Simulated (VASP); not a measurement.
# Mo3H in VASP: single point with PBE

Aim: the single point of Mo3H with PBE.

All numbers are computed with VASP 6.6.1; they aren't measurements. Logs are shortened: lines on timing, memory, paths and dates and some standing lists are left out, and cuts for length are marked.

**1. The cell of the first run**

The cell holds a slab with vacuum, 4 atoms: a = 2.737 Å, b = 2.737 Å, c = 21.308 Å, α = 90.00°, β = 90.00°, γ = 109.47°.

**2. Single point, PBE, collinear spin**

Input file INCAR:

```
SYSTEM = Mo3H
PREC = Accurate
ENCUT = 450
EDIFF = 1E-6
ISMEAR = 0
SIGMA = 0.1
LREAL = .FALSE.
LASPH = .TRUE.
NELM = 300
ALGO = Normal
ISIF = 2
LWAVE = .FALSE.
LCHARG = .FALSE.
ISPIN = 2
MAGMOM = 0 0 0 1
LORBIT = 11
LMAXMIX = 4
LDIPOL = .TRUE.
IDIPOL = 3
DIPOL = 0.5 0.5 0.348
GGA = PE
NBANDS = 34
GGA_COMPAT = .FALSE.
NELMDL = -8
AMIX = 0.1
BMIX = 1E-4
AMIX_MAG = 0.4
BMIX_MAG = 1E-4
KPAR = 4
```

Input file KPOINTS:

```
Automatic mesh
0
G
  10 10 1
  0 0 0
```

Input file POSCAR:

```
Mo3H
1.0
    2.7370454666      0.0000000000      0.0000000000
   -0.9123484889      2.5805112132      0.0000000000
    0.0000000000      0.0000000000     21.3082440588
Mo H
3 1
Direct
    0.5000000000      0.5000000000      0.1877207708
    0.0000000000      0.0000000000      0.2888166433
    0.5000000000      0.5000000000      0.3899074948
    0.6666666667      0.6666666667      0.5264743556
```

Potentials or basis: VASP PAW PBE potentials, release 64 (Mo_sv, H).

Command:

```sh
> cat potpaw_PBE.64/Mo_sv/POTCAR potpaw_PBE.64/H/POTCAR > POTCAR
> mpirun -np 4 vasp_std > vasp.out
```

OUTCAR:

```text
SYSTEM = Mo3H
   PREC = Accurate
   ENCUT = 450
   EDIFF = 1E-6
   ISMEAR = 0
   LREAL = .FALSE.
   LASPH = .TRUE.
   NELM = 300
   ISIF = 2
   ISPIN = 2
   LORBIT = 11
   GGA = PE
   NELMDL = -8
   AMIX = 0.1
   AMIX_MAG = 0.4

 ion  position               nearest neighbor table
   1  0.500  0.500  0.188-   2 2.67   2 2.67   2 3.10   2 3.10
   2  0.000  0.000  0.289-   3 2.67   3 2.67   1 2.67   1 2.67   3 3.10   3 3.10   1 3.10   1 3.10

   3  0.500  0.500  0.390-   2 2.67   2 2.67   2 3.10   2 3.10
   4  0.667  0.667  0.526-

  LATTYP: Found a base centered orthorhombic cell.
 ALAT       =     3.1604678739
 B/A-ratio  =     1.4142135624
 C/A-ratio  =     6.7421169615

  Lattice vectors:

 A1 = (   2.7370454666,   0.0000000000,   0.0000000000)
 A2 = (  -0.9123484889,   2.5805112132,   0.0000000000)
 A3 = (   0.0000000000,   0.0000000000,  21.3082440588)

Analysis of symmetry for initial positions (statically):
=====================================================================
 Subroutine PRICEL returns:
 Original cell was already a primitive cell.

 Routine SETGRP: Setting up the symmetry group for a
 base centered orthorhombic supercell.

 Subroutine GETGRP returns: Found  2 space group operations
 (whereof  2 operations were pure point group operations)
 out of a pool of  8 trial point group operations.

The static configuration has the point symmetry C_1h.

Analysis of symmetry for dynamics (positions and initial velocities):
=====================================================================
 Subroutine PRICEL returns:
 Original cell was already a primitive cell.

 Routine SETGRP: Setting up the symmetry group for a
 base centered orthorhombic supercell.

 Subroutine GETGRP returns: Found  2 space group operations
 (whereof  2 operations were pure point group operations)
 out of a pool of  8 trial point group operations.

The dynamic configuration has the point symmetry C_1h.

Analysis of structural, dynamic, and magnetic symmetry:
=====================================================================
 Subroutine PRICEL returns:
 Original cell was already a primitive cell.

 Routine SETGRP: Setting up the symmetry group for a
 base centered orthorhombic supercell.

 Subroutine GETGRP returns: Found  2 space group operations
 (whereof  2 operations were pure point group operations)
 out of a pool of  8 trial point group operations.

The overall configuration has the point symmetry C_1h.

 Subroutine INISYM returns: Found  2 space group operations
 (whereof  2 operations are pure point group operations),
 and found     1 'primitive' translations

----------------------------------------------------------------------------------------

                                     Primitive cell

  volume of cell :     150.4996

  direct lattice vectors                    reciprocal lattice vectors
     2.737045467  0.000000000  0.000000000     0.365357467  0.129173371  0.000000000
    -0.912348489  2.580511213  0.000000000     0.000000000  0.387520114  0.000000000
     0.000000000  0.000000000 21.308244059     0.000000000  0.000000000  0.046930193

  length of vectors
     2.737045467  2.737045467 21.308244059     0.387520114  0.387520114  0.046930193

  position of ions in fractional coordinates (direct lattice)
     0.500000000  0.500000000  0.187720771
     0.000000000  0.000000000  0.288816643
     0.500000000  0.500000000  0.389907495
     0.666666667  0.666666667  0.526474356

  ion indices of the primitive-cell ions
   primitive index   ion index
                 1           1
                 2           2
                 3           3
                 4           4

----------------------------------------------------------------------------------------

 KPOINTS: Automatic mesh

Automatic generation of k-mesh.
 Grid dimensions read from file:
 generate k-points for:   10   10    1

 Generating k-lattice:

  Cartesian coordinates                     Fractional coordinates (reciprocal lattice)
     0.036535747  0.012917337  0.000000000     0.100000000  0.000000000  0.000000000
     0.000000000  0.038752011  0.000000000     0.000000000  0.100000000  0.000000000
     0.000000000  0.000000000  0.046930193     0.000000000  0.000000000  1.000000000

  Length of vectors
     0.038752011  0.038752011  0.046930193

  Shift w.r.t. Gamma in fractional coordinates (k-lattice)
     0.000000000  0.000000000  0.000000000

 Subroutine IBZKPT returns following result:
 ===========================================

 Found     31 irreducible k-points:

 Following reciprocal coordinates:
            Coordinates               Weight
  0.000000  0.000000  0.000000      1.000000
  0.100000  0.000000  0.000000      4.000000
  0.200000  0.000000  0.000000      4.000000
  0.300000 -0.000000  0.000000      4.000000
  0.400000  0.000000  0.000000      4.000000
  0.500000 -0.000000  0.000000      2.000000
[... 16 lines left out ...]
  0.300000  0.300000  0.000000      2.000000
  0.400000  0.300000  0.000000      4.000000
 [... further k-points ...]
   k-points           NKPTS =     31   k-points in BZ     NKDIM =     31   number of bands    NBANDS=     34
   number of dos      NEDOS =    301   number of ions     NIONS =      4
   total plane-waves  NPLWV =  60000
   dimension x,y,z NGX =    20 NGY =   20 NGZ =  150
   dimension x,y,z NGXF=    40 NGYF=   40 NGZF=  300
   ions per type =               3   1
   NGX,Y,Z   is equivalent  to a cutoff of  12.15, 12.15, 11.70 a.u.
   NGXF,Y,Z  is equivalent  to a cutoff of  24.30, 24.30, 23.41 a.u.
 SYSTEM =  Mo3H
   PREC   = accura    normal or accurate (medium, high low for compatibility)
   ISTART =      0    job   : 0-new  1-cont  2-samecut
   ICHARG =      2    charge: 1-file 2-atom 10-const
   ISPIN  =      2    spin polarized calculation?
   LNONCOLLINEAR =      F non collinear calculations
   LSORBIT =      F    spin-orbit coupling
   LASPH  =      T    aspherical Exc in radial PAW
   ENCUT  =  450.0 eV  33.07 Ry    5.75 a.u.   4.73  4.73 36.86*2*pi/ulx,y,z
   NELM   =    300;   NELMIN=  2; NELMDL= -8     # of ELM steps
   EDIFF  = 0.1E-05   stopping-criterion for ELM
   LREAL  =      F    real-space projection
   EDIFFG = 0.1E-04   stopping-criterion for IOM
   NSW    =      0    number of steps for IOM
   IBRION =     -1    ionic relax: 0-MD 1-quasi-New 2-CG
   NFREE  =      0    steps in history (QN), initial steepest desc. (CG)
   ISIF   =      2    stress and relaxation
   ISYM   =      2    0-nonsym 1-usesym 2-fastsym
   POTIM  = 0.5000    time-step for ionic-motion
   TEBEG  =    0.0;   TEEND  =   0.0 temperature during run
   PSTRESS=    0.0 pullay stress
   NELECT =      43.0000    total number of electrons
   NUPDOWN=      -1.0000    fix difference up-down
   EMIN   =  10.00;   EMAX   =-10.00  energy-range for DOS
   EFERMI =   0.00;   METHOD = LEGACY
   ISMEAR =     0;   SIGMA  =   0.10  broadening in eV -4-tet -1-fermi 0-gaus
   EFERMI_NEDOS =   21; number of points for ismear=-14 and -15
   IALGO  =     38    algorithm
   IMIX   =      4    mixing-type and parameters
     AMIX     =   0.10;   BMIX     =  0.00
     AMIX_MAG =   0.40;   BMIX_MAG =  0.00
  volume/ion in A,a.u.               =      37.62       253.91
  Fermi-wavevector in a.u.,A,eV,Ry     =   1.078249  2.037596 15.818426  1.162621
  Thomas-Fermi vector in A             =   2.214183
   LORBIT       =     11    0 simple, 1 ext, 2 COOP (PROOUT), +10 PAW based schemes
   GGA     = PE    functional components
   LHFCALC =     F    Hartree Fock is set to
   AEXX    =    0.0000 exact exchange contribution
   IVDW    =     0    specifies the selected vdW correction
   LEPSILON=     F    determine dielectric tensor
   LRPA    =     F    only Hartree local field effects (RPA)
 spin polarized calculation
 Gauss-broadening in eV      SIGMA  =   0.10
  energy-cutoff  :      450.00
  volume of cell :      150.50
 maximum number of plane-waves:      3294
   NGX =  9   NGY =  9   NGZ = 73

 dipolmoment           0.000000      0.000000     -0.050031 electrons x Angstroem

 number of electron      42.9999993 magnetization       0.7031624

 dipolmoment           0.000000      0.000000      0.045707 electrons x Angstroem

 Free energy of the ion-electron system (eV)
  ---------------------------------------------------
  ext. energy  EPLUGINS =         0.00000000
  ---------------------------------------------------
  free energy    TOTEN  =       -31.64599733 eV

  energy without entropy =      -31.62978996  energy(sigma->0) =      -31.63789365

 E-fermi :   0.5076     XC(G=0):  -5.5879

 val. band max:        0.4877276803   @ k =  -0.3000   0.2000   0.0000
 cond. band min:       0.5132877904   @ k =   0.1000   0.1000   0.0000
 fundamental gap:      0.0255601102
 Fermi energy:         0.5075696961

 spin component 1

 k-point     1 :       0.0000    0.0000    0.0000
  band No.  band energies     occupation
      1     -60.7568      1.00000
      2     -60.4957      1.00000
      3     -60.4361      1.00000
      4     -35.2883      1.00000
      5     -34.6709      1.00000
      6     -34.4624      1.00000
[... 25 lines left out ...]
     32       4.5103      0.00000
     33       5.0725      0.00000

 k-point     2 :       0.1000    0.0000    0.0000
  band No.  band energies     occupation
      1     -60.7406      1.00000
      2     -60.4840      1.00000
      3     -60.4280      1.00000
      4     -35.2594      1.00000
      5     -34.7313      1.00000
      6     -34.4427      1.00000
[... 25 lines left out ...]
     32       4.9716      0.00000
     33       5.5545      0.00000
[... 754 lines left out ...]
     32       9.3514      0.00000
     33      10.1533      0.00000

 k-point    24 :       0.4000    0.3000    0.0000
  band No.  band energies     occupation
      1     -60.5291      1.00000
      2     -60.3227      1.00000
      3     -60.2928      1.00000
      4     -35.2276      1.00000
      5     -35.0445      1.00000
      6     -35.0148      1.00000
[... 25 lines left out ...]
     32       8.9739      0.00000
     33       9.4547      0.00000

 [... further k-points ...]

 spin component 2

 k-point     1 :       0.0000    0.0000    0.0000
  band No.  band energies     occupation
      1     -60.7573      1.00000
      2     -60.4964      1.00000
      3     -60.4250      1.00000
      4     -35.2896      1.00000
      5     -34.6637      1.00000
      6     -34.4556      1.00000
[... 25 lines left out ...]
     32       4.5156      0.00000
     33       5.1129      0.00000

 k-point     2 :       0.1000    0.0000    0.0000
  band No.  band energies     occupation
      1     -60.7412      1.00000
      2     -60.4851      1.00000
      3     -60.4165      1.00000
      4     -35.2607      1.00000
      5     -34.7244      1.00000
      6     -34.4357      1.00000
[... 25 lines left out ...]
     32       5.0156      0.00000
     33       5.5967      0.00000
[... 754 lines left out ...]
     32       9.8899      0.00000
     33      10.2745      0.00000

 k-point    24 :       0.4000    0.3000    0.0000
  band No.  band energies     occupation
      1     -60.5303      1.00000
      2     -60.3287      1.00000
      3     -60.2757      1.00000
      4     -35.2259      1.00000
      5     -35.0438      1.00000
      6     -35.0132      1.00000
[... 25 lines left out ...]
     32       9.1134      0.00000
     33       9.6914      0.00000

 [... further k-points ...]

 [bands above 33 left out]

------------------------ aborting loop because EDIFF is reached ----------------------------------------

 vacuum level on the upper side and lower side of the slab       (xc-potential included)         0.558        -0.603

  FORCE on cell =-STRESS in cart. coord.  units (eV):
  Direction    XX          YY          ZZ          XY          YZ          ZX
  --------------------------------------------------------------------------------------
  -------------------------------------------------------------------------------------
  Total       -2.6659091     -2.4256613     -2.1151657      0.3397616     -0.1165396     -0.0824060
  in kB      -28.3805291    -25.8229183    -22.5174678      3.6170078     -1.2406481     -0.8772713
  external PRESSURE =     -25.5736384 kB  Pullay stress =       0.0000000 kB

 VOLUME and BASIS-vectors are now :
 -----------------------------------------------------------------------------
  energy-cutoff  :      450.00
  volume of cell :      150.50
      direct lattice vectors                 reciprocal lattice vectors
     2.737045467  0.000000000  0.000000000     0.365357467  0.129173371  0.000000000
    -0.912348489  2.580511213  0.000000000     0.000000000  0.387520114  0.000000000
     0.000000000  0.000000000 21.308244059     0.000000000  0.000000000  0.046930193

 POSITION                                       TOTAL-FORCE (eV/Angst)
 -----------------------------------------------------------------------------------
      0.91235      1.29026      4.00000         0.004254      0.006016     -0.000108
      0.00000      0.00000      6.15418        -0.017954     -0.025391     -0.104964
      0.91235      1.29026      8.30824         0.048989      0.069281      0.876621
      1.21646      1.72034     11.21824        -0.035290     -0.049907     -0.771548
 -----------------------------------------------------------------------------------
    total drift:                                0.000013      0.000018      0.000059

  FREE ENERGIE OF THE ION-ELECTRON SYSTEM (eV)
  ---------------------------------------------------
  free  energy   TOTEN  =       -31.6459973329 eV

  energy  without entropy=      -31.6297899649  energy(sigma->0) =      -31.63789365

 vacuum level on the upper side and lower side of the slab         6.274         5.059

 total charge

# of ion       s       p       d       tot
------------------------------------------
    1        2.374   6.133   3.903  12.410
    2        2.386   6.214   3.944  12.543
    3        2.361   6.131   3.901  12.393
    4        0.373   0.001   0.000   0.374
--------------------------------------------------
tot          7.494  18.480  11.748  37.721

 magnetization (x)

# of ion       s       p       d       tot
------------------------------------------
    1        0.002   0.004   0.023   0.029
    2        0.000   0.002  -0.004  -0.001
    3       -0.003  -0.006  -0.005  -0.014
    4        0.290   0.000   0.000   0.290
--------------------------------------------------
tot          0.289   0.000   0.015   0.304
```

Run time: 2.3 min. Hardware: 4 MPI ranks of AMD EPYC 7R43 (Zen 3), shared host; peak memory 0.35 GiB.

What came out:

```
Free energy                                           : -31.6460 eV
Largest force                                         : 0.881 eV/Å
Net moment                                            : 0.70 μB per cell
Site moments                                          : Mo +0.03, -0.00, -0.01; H +0.29 μB
Valence electrons inside the program's atomic spheres : Mo 12.41, 12.54, 12.39; H 0.37
```

Forces on the atoms (eV/Å):
```
Mo   0.004  0.006  0.000
Mo  -0.018 -0.025 -0.105
Mo   0.049  0.069  0.877
H   -0.035 -0.050 -0.772
```

Levels at points of the mesh, in eV from the Fermi level:
Spin up:
| k point | band 20 | band 21 | band 22 | band 23 | band 24 | band 25 |
| --- | --- | --- | --- | --- | --- | --- |
| (0.00, 0.00, 0.00) | -1.28 | -1.03 | -0.87 | 0.36 | 1.30 | 1.42 |
| (0.50, 0.00, 0.00) | -0.84 | 0.31 | 1.30 | 1.59 | 1.68 | 1.98 |
| (0.50, 0.50, 0.00) | -0.24 | 0.29 | 0.91 | 1.35 | 2.79 | 2.84 |
Spin down:
| k point | band 19 | band 20 | band 21 | band 22 | band 23 | band 24 |
| --- | --- | --- | --- | --- | --- | --- |
| (0.00, 0.00, 0.00) | -1.45 | -1.24 | -0.86 | -0.80 | 0.65 | 1.31 |
| (0.50, 0.00, 0.00) | -1.05 | 0.21 | 1.15 | 1.55 | 1.66 | 1.68 |
| (0.50, 0.50, 0.00) | -0.26 | 0.25 | 0.72 | 1.30 | 2.44 | 2.82 |

Caveat: a moment this small can come from the mesh or the smearing.
